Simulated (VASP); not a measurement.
A run of VASP 6.6.1:

The input INCAR:

```
PREC     = Accurate       # precision mode
ENCUT    = 520            # plane-wave cutoff, eV
EDIFF    = 1E-6           # SCF threshold, eV
ISMEAR   = -1             # smearing method
SIGMA    = 0.02           # smearing width, eV
LREAL    = False          # projectors in reciprocal space
LASPH    = True           # aspherical terms in the spheres
NELM     = 80             # most SCF steps
ALGO     = Normal         # electronic algorithm
ISIF     = 2              # what is computed and relaxed
LWAVE    = False          # write WAVECAR
LCHARG   = True           # write CHGCAR
GGA      = PE             # functional
LELF     = True           # ELF
LVHAR    = True         
NBANDS   = 15             # bands
```

Contents of KPOINTS:

```
Automatic mesh
0
Gamma
  8 8 8
```

The input POSCAR:

```
CaO
1.0
    0.0000000000      2.7615716071      2.2578930195
    2.7615716071      0.0000000000      2.2578930195
    2.7615716071      2.7615716071      0.0000000000
Ca O
1 1
Direct
    0.0000000000      0.0000000000      0.0000000000
    0.2500000000      0.2500000000      0.2500000000
```

Potentials or basis: VASP PAW PBE potentials, release 64 (Ca_sv, O).

The run is started by

```sh
$ cat potpaw_PBE.64/Ca_sv/POTCAR potpaw_PBE.64/O/POTCAR > POTCAR
$ mpirun -np 1 vasp_std > vasp.out
```

Hardware: 1 thread of Intel(R) Xeon(R) Platinum 8488C (Sapphire Rapids), with other jobs on the host.

Question: Estimate the wall time of this run.

Answer: Run time: 24 s on 1 thread of Intel(R) Xeon(R) Platinum 8488C (Sapphire Rapids), with other jobs on the host, peak memory 0.18 GiB. Counts: scf iterations 13, k points 59.
